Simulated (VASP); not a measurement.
# Hf2TaN4 (C2/m) in VASP: relaxation of cell and atoms with PBE

Aim: the relaxation of cell and atoms of Hf2TaN4 with PBE.

Everything below comes from runs of VASP 6.6.1. Logs are shortened: lines on timing, memory, paths and dates and some standing lists are left out, and cuts for length are marked.

### Step 1. The cell of the first run

Symmetry: C2/m, No. 12, monoclinic system. The conventional cell has a = 10.275 Å, b = 3.165 Å, c = 5.630 Å, α = 90.00°, β = 105.99°, γ = 90.00°. Within 2.8 Å of Hf (site symmetry m) lie 6 N at 2.11 to 2.33 Å. Within 2.7 Å of Ta (site symmetry 2/m) lie 6 N at 2.06 to 2.20 Å. Within 2.7 Å of N (site symmetry m) lie 1 Ta at 2.06 Å and 3 Hf at 2.11 to 2.20 Å. Within 3.2 Å of N (site symmetry m) lie 2 Ta at 2.20 Å and 3 Hf at 2.22 to 2.33 Å and 10 N at 2.94 to 3.17 Å.

### Step 2. Relaxation of cell and atoms, PBE

INCAR

```
SYSTEM = Hf2TaN4
PREC     = Accurate       ! precision mode
ENCUT    = 600            ! plane-wave cutoff, eV
EDIFF    = 1E-6           ! SCF threshold, eV
ISMEAR   = 0              ! smearing method
SIGMA    = 0.1            ! smearing width, eV
LREAL    = .FALSE.        ! projectors in reciprocal space
LASPH    = .TRUE.         ! aspherical terms in the spheres
NELM     = 100            ! most SCF steps
ALGO     = Fast           ! electronic algorithm
ISIF     = 3              ! what is computed and relaxed
LWAVE    = .FALSE.        ! write WAVECAR
LCHARG   = .FALSE.        ! write CHGCAR
GGA      = PE             ! functional
IBRION   = 2              ! ionic algorithm
NSW      = 80             ! ionic steps
EDIFFG   = -0.001         ! ionic threshold
```

KPOINTS

```
regular mesh
0
G
  10 10 6
  0 0 0
```

POSCAR

```
Hf2TaN4
1.0
    5.1374989301     -1.5825170723     -0.0226155782
    5.1374989301      1.5825170723     -0.0226155782
   -1.5266777990      0.0000000000      5.4189731007
Hf Ta N
2 1 4
Direct
    0.2208940191      0.2208940191      0.2269284996
    0.7791059809      0.7791059809      0.7730715004
    0.0000000000      0.0000000000      0.5000000000
    0.1438619755      0.1438619755      0.8382992134
    0.6194634198      0.6194634198      0.3880156734
    0.8561380245      0.8561380245      0.1617007866
    0.3805365802      0.3805365802      0.6119843266
```

Potentials or basis: VASP PAW PBE potentials, release 64 (Hf_pv, Ta_pv, N).

Started as:

```sh
> cat potpaw_PBE.64/Hf_pv/POTCAR potpaw_PBE.64/Ta_pv/POTCAR potpaw_PBE.64/N/POTCAR > POTCAR
> mpirun -np 1 vasp_std > vasp.out
```

OUTCAR:

```text
SYSTEM = Hf2TaN4
   PREC = Accurate
   ENCUT = 600
   EDIFF = 1E-6
   ISMEAR = 0
   LREAL = .FALSE.
   LASPH = .TRUE.
   NELM = 100
   ISIF = 3
   GGA = PE
   IBRION = 2
   NSW = 80
   EDIFFG = -0.001

 ion  position               nearest neighbor table
   1  0.221  0.221  0.227-   4 2.11   6 2.20   6 2.20   5 2.22   5 2.22   7 2.33   3 3.07   2 3.20
                             2 3.20   3 3.27   3 3.27   2 3.36   2 3.36
   2  0.779  0.779  0.773-   6 2.11   4 2.20   4 2.20   7 2.22   7 2.22   5 2.33   3 3.07   1 3.20
                             1 3.20   3 3.27   3 3.27   1 3.36   1 3.36
   3  0.000  0.000  0.500-   4 2.06   6 2.06   5 2.20   5 2.20   7 2.20   7 2.20   1 3.07   2 3.07
                             1 3.27   2 3.27   1 3.27   2 3.27
   4  0.144  0.144  0.838-   3 2.06   1 2.11   2 2.20   2 2.20
   5  0.619  0.619  0.388-   3 2.20   3 2.20   1 2.22   1 2.22   2 2.33
   6  0.856  0.856  0.162-   3 2.06   2 2.11   1 2.20   1 2.20
   7  0.381  0.381  0.612-   3 2.20   3 2.20   2 2.22   2 2.22   1 2.33

  LATTYP: Found a base centered monoclinic cell.
 ALAT       =    10.2750974148
 B/A-ratio  =     0.3080295998
 C/A-ratio  =     0.5479190257
 COS(beta)  =    -0.2754065856

  Lattice vectors:

 A1 = (   5.1374989301,  -1.5825170723,  -0.0226155782)
 A2 = (   5.1374989301,   1.5825170723,  -0.0226155782)
 A3 = (  -1.5266777990,   0.0000000000,   5.4189731007)

Analysis of symmetry for initial positions (statically):
=====================================================================
 Subroutine PRICEL returns:
 Original cell was already a primitive cell.

 Routine SETGRP: Setting up the symmetry group for a
 base centered monoclinic supercell.

 Subroutine GETGRP returns: Found  4 space group operations
 (whereof  4 operations were pure point group operations)
 out of a pool of  4 trial point group operations.

The static configuration has the point symmetry C_2h.

Analysis of symmetry for dynamics (positions and initial velocities):
=====================================================================
 Subroutine PRICEL returns:
 Original cell was already a primitive cell.

 Routine SETGRP: Setting up the symmetry group for a
 base centered monoclinic supercell.

 Subroutine GETGRP returns: Found  4 space group operations
 (whereof  4 operations were pure point group operations)
 out of a pool of  4 trial point group operations.

The dynamic configuration has the point symmetry C_2h.

 Subroutine INISYM returns: Found  4 space group operations
 (whereof  4 operations are pure point group operations),
 and found     1 'primitive' translations

----------------------------------------------------------------------------------------

                                     Primitive cell

  volume of cell :      88.0052

  direct lattice vectors                    reciprocal lattice vectors
     5.137498930 -1.582517072 -0.022615578     0.097444470 -0.315952358  0.027452860
     5.137498930  1.582517072 -0.022615578     0.097444470  0.315952358  0.027452860
    -1.526677799  0.000000000  5.418973101     0.000813351  0.000000000  0.184765952

  length of vectors
     5.375757342  5.375757342  5.629921364     0.331775491  0.331775491  0.184767742

  position of ions in fractional coordinates (direct lattice)
     0.220894019  0.220894019  0.226928500
     0.779105981  0.779105981  0.773071500
     0.000000000  0.000000000  0.500000000
     0.143861976  0.143861976  0.838299213
     0.619463420  0.619463420  0.388015673
     0.856138024  0.856138024  0.161700787
     0.380536580  0.380536580  0.611984327

  ion indices of the primitive-cell ions
   primitive index   ion index
                 1           1
                 2           2
                 3           3
                 4           4
                 5           5
                 6           6
                 7           7

----------------------------------------------------------------------------------------

 KPOINTS: regular mesh

Automatic generation of k-mesh.
 Grid dimensions read from file:
 generate k-points for:   10   10    6

 Generating k-lattice:

  Cartesian coordinates                     Fractional coordinates (reciprocal lattice)
     0.009744447 -0.031595236  0.002745286     0.100000000 -0.000000000  0.000000000
     0.009744447  0.031595236  0.002745286    -0.000000000  0.100000000  0.000000000
     0.000135558  0.000000000  0.030794325     0.000000000  0.000000000  0.166666667

  Length of vectors
     0.033177549  0.033177549  0.030794624

  Shift w.r.t. Gamma in fractional coordinates (k-lattice)
     0.000000000  0.000000000  0.000000000

 Subroutine IBZKPT returns following result:
 ===========================================

 Found    172 irreducible k-points:

 Following reciprocal coordinates:
            Coordinates               Weight
  0.000000  0.000000  0.000000      1.000000
  0.100000 -0.000000  0.000000      4.000000
  0.200000 -0.000000  0.000000      4.000000
  0.300000 -0.000000 -0.000000      4.000000
  0.400000 -0.000000 -0.000000      4.000000
  0.500000  0.000000  0.000000      2.000000
[... 16 lines left out ...]
  0.300000  0.300000  0.000000      2.000000
  0.400000  0.300000 -0.000000      4.000000
 [... further k-points ...]
   k-points           NKPTS =    172   k-points in BZ     NKDIM =    172   number of bands    NBANDS=     30
   number of dos      NEDOS =    301   number of ions     NIONS =      7
   total plane-waves  NPLWV = 110592
   dimension x,y,z NGX =    48 NGY =   48 NGZ =   48
   dimension x,y,z NGXF=    96 NGYF=   96 NGZF=   96
   ions per type =               2   1   4
   NGX,Y,Z   is equivalent  to a cutoff of  14.84, 14.84, 14.17 a.u.
   NGXF,Y,Z  is equivalent  to a cutoff of  29.69, 29.69, 28.35 a.u.
 SYSTEM =  Hf2TaN4
   PREC   = accura    normal or accurate (medium, high low for compatibility)
   ISTART =      0    job   : 0-new  1-cont  2-samecut
   ICHARG =      2    charge: 1-file 2-atom 10-const
   ISPIN  =      1    spin polarized calculation?
   LNONCOLLINEAR =      F non collinear calculations
   LSORBIT =      F    spin-orbit coupling
   LASPH  =      T    aspherical Exc in radial PAW
   ENCUT  =  600.0 eV  44.10 Ry    6.64 a.u.  10.74 10.74 11.24*2*pi/ulx,y,z
   NELM   =    100;   NELMIN=  2; NELMDL= -5     # of ELM steps
   EDIFF  = 0.1E-05   stopping-criterion for ELM
   LREAL  =      F    real-space projection
   EDIFFG = -.1E-02   stopping-criterion for IOM
   NSW    =     80    number of steps for IOM
   IBRION =      2    ionic relax: 0-MD 1-quasi-New 2-CG
   NFREE  =      1    steps in history (QN), initial steepest desc. (CG)
   ISIF   =      3    stress and relaxation
   ISYM   =      2    0-nonsym 1-usesym 2-fastsym
   POTIM  = 0.5000    time-step for ionic-motion
   TEBEG  =    0.0;   TEEND  =   0.0 temperature during run
   PSTRESS=    0.0 pullay stress
   NELECT =      51.0000    total number of electrons
   NUPDOWN=      -1.0000    fix difference up-down
   EMIN   =  10.00;   EMAX   =-10.00  energy-range for DOS
   EFERMI =   0.00;   METHOD = LEGACY
   ISMEAR =     0;   SIGMA  =   0.10  broadening in eV -4-tet -1-fermi 0-gaus
   EFERMI_NEDOS =   21; number of points for ismear=-14 and -15
   IALGO  =     68    algorithm
   IMIX   =      4    mixing-type and parameters
     AMIX     =   0.40;   BMIX     =  1.00
     AMIX_MAG =   1.60;   BMIX_MAG =  1.00
  volume/ion in A,a.u.               =      12.57        84.84
  Fermi-wavevector in a.u.,A,eV,Ry     =   1.364883  2.579255 25.346377  1.862906
  Thomas-Fermi vector in A             =   2.491160
   LORBIT       =      0    0 simple, 1 ext, 2 COOP (PROOUT), +10 PAW based schemes
   GGA     = PE    functional components
   LHFCALC =     F    Hartree Fock is set to
   AEXX    =    0.0000 exact exchange contribution
   IVDW    =     0    specifies the selected vdW correction
   LEPSILON=     F    determine dielectric tensor
   LRPA    =     F    only Hartree local field effects (RPA)
 conjugate gradient relaxation of ions
 non-spin polarized calculation
 RMM-DIIS sequential band-by-band and
 Gauss-broadening in eV      SIGMA  =   0.10
  energy-cutoff  :      600.00
  volume of cell :       88.01
 maximum number of plane-waves:      2968
 NGX is ok and might be reduce to    48

--------------------------------------- Ionic step        1  -------------------------------------------

 number of electron      51.0000000 magnetization

 Free energy of the ion-electron system (eV)
  ---------------------------------------------------
  ext. energy  EPLUGINS =         0.00000000
  ---------------------------------------------------
  free energy    TOTEN  =       -75.42846822 eV

  energy without entropy =      -75.42357745  energy(sigma->0) =      -75.42602284

------------------------ aborting loop because EDIFF is reached ----------------------------------------

  FORCE on cell =-STRESS in cart. coord.  units (eV):
  Direction    XX          YY          ZZ          XY          YZ          ZX
  --------------------------------------------------------------------------------------
  -------------------------------------------------------------------------------------
  Total       -0.6730407     -0.7546494     -0.6946281      0.0000000      0.0000000      0.0920642
  in kB      -12.2530361    -13.7387628    -12.6460454      0.0000000      0.0000000      1.6760735
  external PRESSURE =     -12.8792814 kB  Pullay stress =       0.0000000 kB
[... 104 lines left out ...]
  FREE ENERGIE OF THE ION-ELECTRON SYSTEM (eV)
  ---------------------------------------------------
  free  energy   TOTEN  =       -75.4314474852 eV

  energy  without entropy=      -75.4265619781  energy(sigma->0) =      -75.42900473

[... ionic steps 4 to 23 ...]

--------------------------------------- Ionic step       24  -------------------------------------------

 number of electron      51.0000000 magnetization

------------------------ aborting loop because EDIFF is reached ----------------------------------------
[... 77 lines left out ...]
--------------------------------------- Ionic step       26  -------------------------------------------

 number of electron      51.0000000 magnetization

 Free energy of the ion-electron system (eV)
  ---------------------------------------------------
  ext. energy  EPLUGINS =         0.00000000
  ---------------------------------------------------
  free energy    TOTEN  =       -75.43194753 eV

  energy without entropy =      -75.42706715  energy(sigma->0) =      -75.42950734

 E-fermi :   6.1197     XC(G=0): -11.6944

 val. band max:        6.1039335792   @ k =   0.4000   0.1000   0.5000
 cond. band min:       6.1242092529   @ k =  -0.3000   0.3000   0.5000
 fundamental gap:      0.0202756737
 Fermi energy:         6.1196771143

 k-point     1 :       0.0000    0.0000    0.0000
  band No.  band energies     occupation
      1     -29.8195      2.00000
      2     -29.6542      2.00000
      3     -29.5138      2.00000
      4     -25.4694      2.00000
      5     -25.2030      2.00000
      6     -25.1227      2.00000
[... 781 lines left out ...]
     29       8.2213      0.00000
     30       8.8273      0.00000

 [... further k-points ...]

------------------------ aborting loop because EDIFF is reached ----------------------------------------

  FORCE on cell =-STRESS in cart. coord.  units (eV):
  Direction    XX          YY          ZZ          XY          YZ          ZX
  --------------------------------------------------------------------------------------
  -------------------------------------------------------------------------------------
  Total       -0.0014401     -0.0001104     -0.0021980      0.0000000      0.0000000     -0.0001250
  in kB       -0.0263394     -0.0020195     -0.0402018      0.0000000      0.0000000     -0.0022855
  external PRESSURE =      -0.0228536 kB  Pullay stress =       0.0000000 kB
[... 22 lines left out ...]
  FREE ENERGIE OF THE ION-ELECTRON SYSTEM (eV)
  ---------------------------------------------------
  free  energy   TOTEN  =       -75.4319475296 eV

  energy  without entropy=      -75.4270671514  energy(sigma->0) =      -75.42950734

 reached required accuracy - stopping structural energy minimisation
```

Wall time 1.6 h (1 thread of Oxide Virtual Turin-like, shared host); peak memory 0.71 GiB.

What came out:

```yaml
Free_energy: -75.4319 eV
Relaxed_volume: 12.51 Å³/atom
Relaxed_cell: a = 5.369 Å, b = 5.369 Å, c = 5.619 Å, α = 105.24°, β = 105.24°, γ = 34.23°
Space_group_after_relaxing_to_0.1_Å: C2/m (No. 12)
Energy_gained_by_relaxing: 0.5 meV/atom
Ionic_steps: 26
Pressure_after_relaxing: 0.0 GPa
Band_gap_on_the_k_mesh: zero (an odd number of electrons rules out a gap without spin polarisation)
```

Step by step:
| step | energy change (eV) | largest force (eV/Å) | pressure (GPa) | volume (Å³) |
| --- | --- | --- | --- | --- |
| 1 | 0.0000 | 0.1535 | -1.29 | 88.01 |
| 2 | 0.0039 | 0.1163 | 2.61 | 86.72 |
| 3 | -0.0030 | 0.0757 | 0.23 | 87.49 |
| 4 | -0.0034 | 0.0413 | -0.06 | 87.60 |
| 5 | -0.0034 | 0.0232 | 0.00 | 87.58 |
| 6 | -0.0035 | 0.0119 | 0.00 | 87.59 |
| 7 | -0.0035 | 0.0122 | 0.00 | 87.59 |
| 8 | -0.0035 | 0.0062 | -0.01 | 87.60 |
| 9 | -0.0035 | 0.0059 | -0.01 | 87.60 |
| 10 | -0.0035 | 0.0061 | -0.01 | 87.60 |
| 11 | -0.0035 | 0.0028 | 0.01 | 87.59 |
| 12 | -0.0035 | 0.0031 | 0.01 | 87.60 |
| 13 | -0.0035 | 0.0031 | 0.01 | 87.59 |
| 14 | -0.0035 | 0.0032 | 0.01 | 87.59 |
| 15 | -0.0035 | 0.0017 | -0.01 | 87.60 |
| 16 | -0.0035 | 0.0017 | -0.01 | 87.60 |
| 17 | -0.0035 | 0.0029 | -0.02 | 87.60 |
| 18 | -0.0035 | 0.0019 | 0.00 | 87.60 |
| 19 | -0.0035 | 0.0019 | 0.00 | 87.60 |
| 20 | -0.0035 | 0.0011 | 0.00 | 87.60 |
| 21 | -0.0035 | 0.0016 | 0.00 | 87.60 |
| 22 | -0.0035 | 0.0010 | 0.00 | 87.60 |
| 23 | -0.0035 | 0.0011 | 0.00 | 87.60 |
| 24 | -0.0035 | 0.0016 | 0.00 | 87.60 |
| 25 | -0.0035 | 0.0014 | 0.00 | 87.60 |
| 26 | -0.0035 | 0.0005 | 0.00 | 87.60 |

Final structure:
```yaml
crystal:
  lattice:
    - [5.13129, -1.57992, -0.02098]
    - [5.13129, 1.57992, -0.02098]
    - [-1.52315, 0.00000, 5.40878]
  atoms:
    - { symbol: Hf, position: [0.22128, 0.22128, 0.22722] }
    - { symbol: Hf, position: [0.77872, 0.77872, 0.77278] }
    - { symbol: Ta, position: [0.00000, 0.00000, 0.50000] }
    - { symbol: N, position: [0.14429, 0.14429, 0.83872] }
    - { symbol: N, position: [0.62008, 0.62008, 0.38791] }
    - { symbol: N, position: [0.85571, 0.85571, 0.16128] }
    - { symbol: N, position: [0.37992, 0.37992, 0.61209] }
```

Caveat: spin-orbit coupling is left out, which moves the levels of the heavy elements; an odd number of electrons without spin polarisation forces a metal; a magnetic or distorted state may lie lower.

The gap in the log of VASP goes by the Fermi energy; the results here count the filled bands.